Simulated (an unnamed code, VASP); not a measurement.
# Two plane-wave programs on CdF2

INCAR

```
PREC = Accurate
ENCUT = 600
EDIFF = 1E-6
ISMEAR = 0
SIGMA = 0.02
LREAL = False
LASPH = True
NELM = 120
ALGO = Normal
ISIF = 2
LWAVE = False
LCHARG = False
GGA = PS
NBANDS = 20
GGA_COMPAT = False
```

KPOINTS

```
regular mesh
0
Gamma
  8 8 8
```

Contents of POSCAR:

```
CdF2
1.0
    0.0000000000      2.9583305434      2.9583305434
    2.9583305434      0.0000000000      2.9583305434
    2.9583305434      2.9583305434      0.0000000000
Cd F
1 2
Direct
    0.0000000000      0.0000000000      0.0000000000
    0.2500000000      0.2500000000      0.2500000000
    0.7500000000      0.7500000000      0.7500000000
```

Input for the unnamed code:

```yaml
crystal:
  lattice:
    - [0.0, 2.9583305434, 2.9583305434]
    - [2.9583305434, 0.0, 2.9583305434]
    - [2.9583305434, 2.9583305434, 0.0]
  atoms:
    - { symbol: Cd, position: [0.0, 0.0, 0.0] }
    - { symbol: F, position: [0.25, 0.25, 0.25] }
    - { symbol: F, position: [0.75, 0.75, 0.75] }
basis:
  ecutwfc: 420
kpoints:
  mp_grid: { grid: [8, 8, 8] }
hamiltonian:
  xc: pbesol
scf:
  occupations: { method: gaussian, width: 0.02 }
output:
  forces: true
  stress: true
  eigenvalues: true
```

Alike in both runs: task single point; functional PBEsol; k mesh 8 × 8 × 8; occupations gaussian, width 0.02 eV; no spin polarisation.

|  | VASP | unnamed code |
| --- | --- | --- |
| version | VASP 6.6.1 | unnamed code |
| potentials or method | VASP PAW PBE potentials, release 64 (Cd, F), cutoff 600 eV | scalar-relativistic, plane waves, PAW |
| valence electrons in the cell | 26 | 34 |

VASP gave:

```
gap on the k mesh at the Fermi level (eV) : 2.00
least direct gap on the mesh (eV)         : 2.48
pressure (GPa)                            : -15.4
```

Which values does the unnamed code return?

gap on the k mesh at the Fermi level (eV): 2.01; least direct gap on the mesh (eV): 2.50; pressure (GPa): -15.4.

VASP's potentials were made for PBE, not for PBEsol. VASP's potentials hold 26 valence electrons a cell and the unnamed code's 34, so a difference there can come from the potentials and not from the codes.

Run times:

|  | unnamed code | VASP |
| --- | --- | --- |
| wall time | 3.1 s | not given |
| run on | 1 thread | 1 core |
| processor | not recorded | Intel Xeon 8259CL |
| launch command | `dft run input.yaml --threads 1 --pin off --max-ram 1331MiB --backend cpu --events-out ev --progress --plain --runs-dir out` | `mpirun -np 1 vasp_std > vasp.out` |

Each run was timed once on a shared host, so it is rough. A time includes anything else that the run computed. The unnamed code was a development build. These times show the scale of the cost.
